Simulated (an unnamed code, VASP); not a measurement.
# One calculation of Ge, two programs

```
Ge
1.0
     3.95841    0.00000    0.00000
    -1.97921    3.42808    0.00000
     0.00000    0.00000    6.53702
Ge
4
Direct
  0.66667 0.33333 0.06305
  0.33333 0.66667 0.56305
  0.66667 0.33333 0.43695
  0.33333 0.66667 0.93695
```

Alike in both runs: functional LDA; k mesh 12 × 12 × 8; occupations fermi-dirac, width 0.15 eV; no spin polarisation.

The unnamed code relaxed the structure, and its values are those at the end. VASP's run is a single point on that final structure, the one shown.

```csv
,VASP,unnamed code
version,VASP 6.6.1,unnamed code
potentials or method,"VASP PAW LDA potentials, release 64 (Ge_d)","scalar-relativistic, plane waves, PAW"
plane-wave cutoff (eV),500,420
valence electrons in the cell,56,56
```

```csv
,VASP,unnamed code,unnamed code less VASP
gap on the k mesh at the Fermi level (eV),none,none,-
pressure (GPa),0.1,0.0,-0.12
```

LDA's correlation is that of Perdew and Zunger in VASP and of Perdew and Wang (1992) in the unnamed code. A gap of «none» marks a metal or a gap that the smearing closes.

How long it took:

- unnamed code: 16 s of wall time on 1 thread of an AMD EPYC 9R45 (Zen 5), started by `dft run input.yaml --threads 1 --pin off --max-ram 3072MiB --backend cpu --events-out ev --progress --plain --runs-dir out`.

Each time is that of a single run on a host shared with other jobs, which can slow it. The unnamed code's time covers its whole relaxation, of 4 steps. The unnamed code was a development build. These times show the scale of the cost.
